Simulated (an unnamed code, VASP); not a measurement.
# One calculation of CO, two programs

```
C O
1.0
    12.00000    0.00000    0.00000
     0.00000   12.50000    0.00000
     0.00000    0.00000   14.00000
C O
1 1
Direct
  0.50000 0.49600 0.42907
  0.50000 0.49600 0.50951
```

Alike in both runs: functional r2SCAN; k mesh 1 × 1 × 1; no spin polarisation.

The unnamed code relaxed the structure, and its values are those at the end. VASP's run is a single point on that final structure, the one shown.

|  | VASP | unnamed code |
| --- | --- | --- |
| version | VASP 6.6.1 | unnamed code |
| potentials or method | VASP PAW PBE potentials, release 64 (C, O) | scalar-relativistic, plane waves, PAW |
| plane-wave cutoff (eV) | 580 | 500 |
| occupations | gaussian, width 0.01 eV | fixed |
| valence electrons in the cell | 10 | 10 |

```tsv
	VASP	unnamed code	unnamed code less VASP
rms of the force components (eV/Å)	0.599	0.001	-0.5984
```

VASP's potentials were made for PBE, not for r2SCAN. One of these differences is far larger than is usual between the two programs; its cause wasn't traced.

Time and hardware:

|  | unnamed code | VASP |
| --- | --- | --- |
| wall time | 29 s | not given |
| run on | 8 threads | 1 core |
| processor | Arm Neoverse V2 | Intel Xeon 8481C |
| launch command | `dft run input.yaml --threads 8 --pin off --max-ram 12288MiB --backend cpu --events-out ev --progress --plain --runs-dir out` | `mpirun -np 1 vasp_gam > vasp.out` |

Each time is that of a single run on a shared host, so it is rough. The unnamed code's time covers its whole relaxation, of 5 steps. The unnamed code was a development build.
